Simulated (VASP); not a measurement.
# InGa2N3 (I-4m2) in VASP: single point with PBE

Aim: the single point of InGa2N3 with PBE.

All numbers are computed with VASP 6.6.1; they aren't measurements. Logs are shortened: lines on timing, memory, paths and dates and some standing lists are left out, and cuts for length are marked.

## (1) The cell of the first run

The structure is tetragonal, space group I-4m2 (No. 119). Conventional cell: a = 3.321 Å, b = 3.321 Å, c = 14.241 Å, α = 90.00°, β = 90.00°, γ = 90.00°. In (site symmetry -4m2) has 4 N at 2.16 Å within 2.9 Å. Within 2.6 Å of Ga (site symmetry 2mm) lie 4 N at 1.98 to 1.99 Å. N (site symmetry -4m2) has 4 Ga at 1.99 Å within 2.6 Å. Within 2.6 Å of N (site symmetry 2mm) lie 2 Ga at 1.98 Å and 2 In at 2.16 Å.

## (2) Single point, PBE

Input file INCAR:

```
PREC     = Accurate       # precision mode
ENCUT    = 520            # plane-wave cutoff, eV
EDIFF    = 1E-6           # SCF threshold, eV
ISMEAR   = 0              # smearing method
SIGMA    = 0.02           # smearing width, eV
LREAL    = F              # projectors in reciprocal space
LASPH    = T              # aspherical terms in the spheres
NELM     = 60             # most SCF steps
ALGO     = Normal         # electronic algorithm
ISIF     = 2              # what is computed and relaxed
LWAVE    = F              # write WAVECAR
LCHARG   = F              # write CHGCAR
GGA      = PE             # functional
NBANDS   = 36             # bands
```

Input file KPOINTS:

```
regular mesh
0
Gamma
  16 16 16
```

Input file POSCAR:

```
InGa2N3
1.0
   -1.6607219000      1.6607219000      7.1202865000
    1.6607219000     -1.6607219000      7.1202865000
    1.6607219000      1.6607219000     -7.1202865000
In Ga N
1 2 3
Direct
    0.0000000000      0.0000000000      0.0000000000
    0.6728320000      0.6728320000      0.0000000000
    0.3271680000      0.3271680000      0.0000000000
    0.2500000000      0.7500000000      0.5000000000
    0.9034650000      0.4034650000      0.5000000000
    0.5965350000      0.0965350000      0.5000000000
```

Potentials or basis: VASP PAW PBE potentials, release 64 (In_d, Ga_d, N).

On the command line:

```sh
$ cat potpaw_PBE.64/In_d/POTCAR potpaw_PBE.64/Ga_d/POTCAR potpaw_PBE.64/N/POTCAR > POTCAR
$ mpirun -np 1 vasp_std > vasp.out
```

OUTCAR:

```text
PREC = Accurate
   ENCUT = 520
   EDIFF = 1E-6
   ISMEAR = 0
   LREAL = F
   LASPH = T
   NELM = 60
   ISIF = 2
   GGA = PE

 ion  position               nearest neighbor table
   1  0.000  0.000  0.000-   5 2.16   6 2.16   6 2.16   5 2.16   3 3.40   2 3.40   2 3.40   2 3.40
                             3 3.40   2 3.40   3 3.40   3 3.40
   2  0.673  0.673  0.000-   6 1.98   6 1.98   4 1.99   4 1.99   1 3.40   1 3.40   1 3.40   1 3.40

   3  0.327  0.327  0.000-   5 1.98   5 1.98   4 1.99   4 1.99   1 3.40   1 3.40   1 3.40   1 3.40

   4  0.250  0.750  0.500-   2 1.99   3 1.99   3 1.99   2 1.99
   5  0.903  0.403  0.500-   3 1.98   3 1.98   1 2.16   1 2.16
   6  0.597  0.097  0.500-   2 1.98   2 1.98   1 2.16   1 2.16

  LATTYP: Found a body centered tetragonal cell.
 ALAT       =     3.3214438000
 C/A-ratio  =     4.2874646863

  Lattice vectors:

 A1 = (  -1.6607219000,   1.6607219000,   7.1202865000)
 A2 = (   1.6607219000,  -1.6607219000,   7.1202865000)
 A3 = (   1.6607219000,   1.6607219000,  -7.1202865000)

Analysis of symmetry for initial positions (statically):
=====================================================================
 Subroutine PRICEL returns:
 Original cell was already a primitive cell.

 Routine SETGRP: Setting up the symmetry group for a
 body centered tetragonal supercell.

 Subroutine GETGRP returns: Found  8 space group operations
 (whereof  8 operations were pure point group operations)
 out of a pool of 16 trial point group operations.

The static configuration has the point symmetry D_2d.

Analysis of symmetry for dynamics (positions and initial velocities):
=====================================================================
 Subroutine PRICEL returns:
 Original cell was already a primitive cell.

 Routine SETGRP: Setting up the symmetry group for a
 body centered tetragonal supercell.

 Subroutine GETGRP returns: Found  8 space group operations
 (whereof  8 operations were pure point group operations)
 out of a pool of 16 trial point group operations.

The dynamic configuration has the point symmetry D_2d.

 Subroutine INISYM returns: Found  8 space group operations
 (whereof  8 operations are pure point group operations),
 and found     1 'primitive' translations

----------------------------------------------------------------------------------------

                                     Primitive cell

  volume of cell :      78.5509

  direct lattice vectors                    reciprocal lattice vectors
    -1.660721900  1.660721900  7.120286500     0.000000000  0.301073888  0.070221893
     1.660721900 -1.660721900  7.120286500     0.301073888  0.000000000  0.070221893
     1.660721900  1.660721900 -7.120286500     0.301073888  0.301073888  0.000000000

  length of vectors
     7.497631246  7.497631246  7.497631246     0.309154655  0.309154655  0.425782776

  position of ions in fractional coordinates (direct lattice)
     0.000000000  0.000000000  0.000000000
     0.672832000  0.672832000  0.000000000
     0.327168000  0.327168000  0.000000000
     0.250000000  0.750000000  0.500000000
     0.903465000  0.403465000  0.500000000
     0.596535000  0.096535000  0.500000000

  ion indices of the primitive-cell ions
   primitive index   ion index
                 1           1
                 2           2
                 3           3
                 4           4
                 5           5
                 6           6

----------------------------------------------------------------------------------------

 KPOINTS: regular mesh

Automatic generation of k-mesh.
 Grid dimensions read from file:
 generate k-points for:   16   16   16

 Generating k-lattice:

  Cartesian coordinates                     Fractional coordinates (reciprocal lattice)
     0.000000000  0.018817118  0.004388868     0.062500000  0.000000000  0.000000000
     0.018817118  0.000000000  0.004388868     0.000000000  0.062500000  0.000000000
     0.018817118  0.018817118  0.000000000     0.000000000  0.000000000  0.062500000

  Length of vectors
     0.019322166  0.019322166  0.026611424

  Shift w.r.t. Gamma in fractional coordinates (k-lattice)
     0.000000000  0.000000000  0.000000000

 Subroutine IBZKPT returns following result:
 ===========================================

 Found    349 irreducible k-points:

 Following reciprocal coordinates:
            Coordinates               Weight
  0.000000  0.000000  0.000000      1.000000
  0.062500  0.000000  0.000000      8.000000
  0.125000  0.000000  0.000000      8.000000
  0.187500 -0.000000  0.000000      8.000000
  0.250000  0.000000  0.000000      8.000000
  0.312500  0.000000 -0.000000      8.000000
[... 16 lines left out ...]
 -0.125000  0.062500  0.000000     16.000000
 -0.062500  0.062500  0.000000      4.000000
 [... further k-points ...]
   k-points           NKPTS =    349   k-points in BZ     NKDIM =    349   number of bands    NBANDS=     36
   number of dos      NEDOS =    301   number of ions     NIONS =      6
   total plane-waves  NPLWV = 175616
   dimension x,y,z NGX =    56 NGY =   56 NGZ =   56
   dimension x,y,z NGXF=   112 NGYF=  112 NGZF=  112
   ions per type =               1   2   3
   NGX,Y,Z   is equivalent  to a cutoff of  12.42, 12.42, 12.42 a.u.
   NGXF,Y,Z  is equivalent  to a cutoff of  24.83, 24.83, 24.83 a.u.
 SYSTEM =  unknown system
   PREC   = accura    normal or accurate (medium, high low for compatibility)
   ISTART =      0    job   : 0-new  1-cont  2-samecut
   ICHARG =      2    charge: 1-file 2-atom 10-const
   ISPIN  =      1    spin polarized calculation?
   LNONCOLLINEAR =      F non collinear calculations
   LSORBIT =      F    spin-orbit coupling
   LASPH  =      T    aspherical Exc in radial PAW
   ENCUT  =  520.0 eV  38.22 Ry    6.18 a.u.  13.94 13.94 13.94*2*pi/ulx,y,z
   NELM   =     60;   NELMIN=  2; NELMDL= -5     # of ELM steps
   EDIFF  = 0.1E-05   stopping-criterion for ELM
   LREAL  =      F    real-space projection
   EDIFFG = 0.1E-04   stopping-criterion for IOM
   NSW    =      0    number of steps for IOM
   IBRION =     -1    ionic relax: 0-MD 1-quasi-New 2-CG
   NFREE  =      0    steps in history (QN), initial steepest desc. (CG)
   ISIF   =      2    stress and relaxation
   ISYM   =      2    0-nonsym 1-usesym 2-fastsym
   POTIM  = 0.5000    time-step for ionic-motion
   TEBEG  =    0.0;   TEEND  =   0.0 temperature during run
   PSTRESS=    0.0 pullay stress
   NELECT =      54.0000    total number of electrons
   NUPDOWN=      -1.0000    fix difference up-down
   EMIN   =  10.00;   EMAX   =-10.00  energy-range for DOS
   EFERMI =   0.00;   METHOD = LEGACY
   ISMEAR =     0;   SIGMA  =   0.02  broadening in eV -4-tet -1-fermi 0-gaus
   EFERMI_NEDOS =   21; number of points for ismear=-14 and -15
   IALGO  =     38    algorithm
   IMIX   =      4    mixing-type and parameters
     AMIX     =   0.40;   BMIX     =  1.00
     AMIX_MAG =   1.60;   BMIX_MAG =  1.00
  volume/ion in A,a.u.               =      13.09        88.35
  Fermi-wavevector in a.u.,A,eV,Ry     =   1.444849  2.730368 28.403349  2.087587
  Thomas-Fermi vector in A             =   2.563097
   LORBIT       =      0    0 simple, 1 ext, 2 COOP (PROOUT), +10 PAW based schemes
   GGA     = PE    functional components
   LHFCALC =     F    Hartree Fock is set to
   AEXX    =    0.0000 exact exchange contribution
   IVDW    =     0    specifies the selected vdW correction
   LEPSILON=     F    determine dielectric tensor
   LRPA    =     F    only Hartree local field effects (RPA)
 non-spin polarized calculation
 Gauss-broadening in eV      SIGMA  =   0.02
  energy-cutoff  :      520.00
  volume of cell :       78.55
 maximum number of plane-waves:      2135
   NGX = 27   NGY = 27   NGZ = 27

 number of electron      53.9999998 magnetization

 Free energy of the ion-electron system (eV)
  ---------------------------------------------------
  ext. energy  EPLUGINS =         0.00000000
  ---------------------------------------------------
  free energy    TOTEN  =       -34.74624116 eV

  energy without entropy =      -34.74624116  energy(sigma->0) =      -34.74624116

 E-fermi :   5.7225     XC(G=0): -11.1834

 val. band max:        5.6031386393   @ k =   0.0000   0.0000   0.0000
 cond. band min:       6.1449412328   @ k =   0.0000   0.0000   0.0000
 fundamental gap:      0.5418025935
 Fermi energy:         5.7225442685

 k-point     1 :       0.0000    0.0000    0.0000
  band No.  band energies     occupation
      1      -9.7413      2.00000
      2      -9.3157      2.00000
      3      -9.1156      2.00000
      4      -7.9462      2.00000
      5      -7.9289      2.00000
      6      -7.9289      2.00000
[... 28 lines left out ...]
     35      15.3409      0.00000
     36      15.3969      0.00000

 k-point     2 :       0.0625    0.0000    0.0000
  band No.  band energies     occupation
      1      -9.7201      2.00000
      2      -9.3135      2.00000
      3      -9.1170      2.00000
      4      -7.9403      2.00000
      5      -7.9263      2.00000
      6      -7.9169      2.00000
[... 28 lines left out ...]
     35      15.3846      0.00000
     36      15.4673      0.00000

 k-point     3 :       0.1250    0.0000    0.0000
  band No.  band energies     occupation
      1      -9.6611      2.00000
      2      -9.3076      2.00000
      3      -9.1215      2.00000
      4      -7.9253      2.00000
      5      -7.9188      2.00000
      6      -7.8772      2.00000
[... 28 lines left out ...]
     35      15.5060      0.00000
     36      15.5359      0.00000

 k-point     4 :       0.1875   -0.0000    0.0000
  band No.  band energies     occupation
      1      -9.5773      2.00000
      2      -9.3005      2.00000
      3      -9.1295      2.00000
      4      -7.9076      2.00000
      5      -7.9055      2.00000
      6      -7.8350      2.00000
[... 28 lines left out ...]
     35      15.5675      0.00000
     36      15.6764      0.00000

 k-point     5 :       0.2500    0.0000    0.0000
  band No.  band energies     occupation
      1      -9.4887      2.00000
      2      -9.2934      2.00000
      3      -9.1400      2.00000
      4      -7.8944      2.00000
      5      -7.8856      2.00000
      6      -7.8393      2.00000
[... 655 lines left out ...]
 k-point    22 :      -0.1875    0.0625   -0.0000
  band No.  band energies     occupation
      1      -9.5625      2.00000
      2      -9.2988      2.00000
      3      -9.1280      2.00000
      4      -7.9021      2.00000
      5      -7.8980      2.00000
      6      -7.8319      2.00000
[... 28 lines left out ...]
     35      15.2056      0.00000
     36      15.7282      0.00000

 k-point    23 :      -0.1250    0.0625    0.0000
  band No.  band energies     occupation
      1      -9.6440      2.00000
      2      -9.3056      2.00000
      3      -9.1208      2.00000
      4      -7.9194      2.00000
      5      -7.9121      2.00000
      6      -7.8729      2.00000
[... 28 lines left out ...]
     35      15.2158      0.00000
     36      15.6354      0.00000

 k-point    24 :      -0.0625    0.0625    0.0000
  band No.  band energies     occupation
      1      -9.7007      2.00000
      2      -9.3114      2.00000
      3      -9.1173      2.00000
      4      -7.9349      2.00000
      5      -7.9205      2.00000
      6      -7.9095      2.00000
[... 28 lines left out ...]
     35      15.3205      0.00000
     36      15.5109      0.00000

 [... further k-points ...]
[... 5 lines left out ...]
  --------------------------------------------------------------------------------------
  -------------------------------------------------------------------------------------
  Total        0.0734561      0.0734561      0.0868032      0.0000000      0.0000000      0.0000000
  in kB        1.4982600      1.4982600      1.7704964      0.0000000      0.0000000      0.0000000
  external PRESSURE =       1.5890055 kB  Pullay stress =       0.0000000 kB

 VOLUME and BASIS-vectors are now :
 -----------------------------------------------------------------------------
  energy-cutoff  :      520.00
  volume of cell :       78.55
      direct lattice vectors                 reciprocal lattice vectors
    -1.660721900  1.660721900  7.120286500     0.000000000  0.301073888  0.070221893
     1.660721900 -1.660721900  7.120286500     0.301073888  0.000000000  0.070221893
     1.660721900  1.660721900 -7.120286500     0.301073888  0.301073888  0.000000000

 POSITION                                       TOTAL-FORCE (eV/Angst)
 -----------------------------------------------------------------------------------
      0.00000      0.00000      0.00000         0.000000      0.000000     -0.000000
      0.00000      0.00000      9.58151         0.000000      0.000000     -0.001639
      0.00000      0.00000      4.65906         0.000000      0.000000      0.001639
      1.66072      0.00000      3.56014         0.000000      0.000000     -0.000000
      0.00000      1.66072      5.74557         0.000000      0.000000     -0.009480
      0.00000      1.66072      1.37471        -0.000000     -0.000000      0.009480
 -----------------------------------------------------------------------------------
    total drift:                                0.000001     -0.000001      0.000000

  FREE ENERGIE OF THE ION-ELECTRON SYSTEM (eV)
  ---------------------------------------------------
  free  energy   TOTEN  =       -34.7462411628 eV

  energy  without entropy=      -34.7462411628  energy(sigma->0) =      -34.74624116
```

Wall time 80 min (1 thread of Oxide Virtual Turin-like, shared host); peak memory 1 GiB.

Results:

```yaml
Free_energy: -34.7462 eV
Pressure: 0.2 GPa
Largest_force: 0.009 eV/Å
Band_gap_on_the_k_mesh: 0.54 eV
```

Forces on the atoms (eV/Å):
```
In   0.000  0.000  0.000
Ga   0.000  0.000 -0.002
Ga   0.000  0.000  0.002
N    0.000  0.000  0.000
N    0.000  0.000 -0.009
N    0.000  0.000  0.009
```

Caveat: semilocal functionals underestimate gaps, and a narrow one can read as zero; spin-orbit coupling is left out, which moves the levels of the heavy elements. A k mesh can miss the band edges.
